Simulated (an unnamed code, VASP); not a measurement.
## NaI in VASP and in the unnamed code

File INCAR:

```
SYSTEM = NaI
PREC = Accurate ; ENCUT = 500
EDIFF = 1E-6 ; ISMEAR = 0
SIGMA = 0.02 ; LREAL = .False.
LASPH = .True. ; NELM = 120
ALGO = Normal ; ISIF = 2
LWAVE = .False. ; LCHARG = .True.
GGA = PE ; LELF = .True.
LVHAR = .True. ; NBANDS = 14
GGA_COMPAT = .False.
```

KPOINTS

```
regular mesh
0
Gamma
  6 6 6
  0 0 0
```

The input POSCAR:

```
NaI
1.0
    0.0000000000      3.2636089328      3.2636089328
    3.2636089328      0.0000000000      3.2636089328
    3.2636089328      3.2636089328      0.0000000000
Na I
1 1
Direct
    0.0000000000      0.0000000000      0.0000000000
    0.5000000000      0.5000000000      0.5000000000
```

Input for the unnamed code:

```yaml
crystal:
  lattice:
    - [0.0, 3.2636089328, 3.2636089328]
    - [3.2636089328, 0.0, 3.2636089328]
    - [3.2636089328, 3.2636089328, 0.0]
  atoms:
    - { symbol: Na, position: [0.0, 0.0, 0.0] }
    - { symbol: I, position: [0.5, 0.5, 0.5] }
basis:
  ecutwfc: 420
  precision: f64
kpoints:
  mp_grid: { grid: [6, 6, 6] }
hamiltonian:
  xc: pbe
scf:
  occupations: { method: gaussian, width: 0.02 }
  n_extra_bands: 8
  eigensolver: { kind: davidson }
output:
  forces: true
  eigenvalues: true
  stress: true
```

Alike in both runs: task single point; functional PBE; k mesh 6 × 6 × 6; occupations gaussian, width 0.02 eV; no spin polarisation.

|  | VASP | unnamed code |
| --- | --- | --- |
| version | VASP 6.6.1 | unnamed code |
| potentials or method | VASP PAW PBE potentials, release 64 (Na_pv, I), cutoff 500 eV | scalar-relativistic, plane waves, PAW |
| valence electrons in the cell | 14 | 26 |

```csv
,VASP,unnamed code,unnamed code less VASP
gap on the k mesh at the Fermi level (eV),3.58,3.58,+0.004
pressure (GPa),0.0,0.0,0.00
```

With one functional, cell and mesh, what is left measures potentials, basis and numerics. VASP's potentials hold 14 valence electrons a cell and the unnamed code's 26, so a difference there can come from the potentials and not from the codes.

Neither program's run includes spin-orbit coupling.

Time and hardware:

- unnamed code: 2.7 s of wall time on 1 thread of an Arm Neoverse V2, started by `dft run input.yaml --threads 1 --pin off --max-ram 2560MiB --backend cpu --events-out ev --progress --plain --runs-dir out`.

Each run was timed once on a host shared with other jobs, which can slow it. A time includes anything else that the run computed. The unnamed code was a development build.
